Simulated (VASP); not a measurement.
Write the native input for VASP 6.6.1 that does the following.

* Task: single point
* Functional: PBE
* Potentials or basis: VASP PAW PBE potentials, release 64 (Li_sv, S)
* Cutoff: 750 eV
* k mesh: 8 × 8 × 8
* Occupations: gaussian, width 0.02 eV
* Spin: no spin polarisation
* Dipole correction: no
* Further INCAR settings: ALGO = Normal; EDIFF = 1e-06; NBANDS = 13

The structure of Li2S lies in POSCAR:

```
Li2S
1.0
    0.0000000000      2.8528618697      2.8528618697
    2.8528618697      0.0000000000      2.8528618697
    2.8528618697      2.8528618697      0.0000000000
Li S
2 1
Direct
    0.7500000000      0.7500000000      0.7500000000
    0.2500000000      0.2500000000      0.2500000000
    0.0000000000      0.0000000000      0.0000000000
```

The input as run:

INCAR

```
PREC = Accurate ; ENCUT = 750
EDIFF = 1E-6 ; ISMEAR = 0
SIGMA = 0.02 ; LREAL = F
LASPH = T ; NELM = 120
ALGO = Normal ; ISIF = 2
LWAVE = F ; LCHARG = F
GGA = PE ; NBANDS = 13
GGA_COMPAT = F
```

KPOINTS

```
Automatic mesh
0
Gamma
  8 8 8
```

Potentials or basis: VASP PAW PBE potentials, release 64 (Li_sv, S).

Command:

```console
$ cat potpaw_PBE.64/Li_sv/POTCAR potpaw_PBE.64/S/POTCAR > POTCAR
$ mpirun -np 1 vasp_std > vasp.out
```

Results of the run:

```
Pressure               : -0.1 GPa
Band gap on the k mesh : 3.39 eV (least direct gap 4.25 eV)
```

Run time: 28 s on 1 thread of Intel(R) Xeon(R) Platinum 8375C CPU @ 2.90GHz (Ice Lake), on a shared host, peak memory 0.19 GiB.
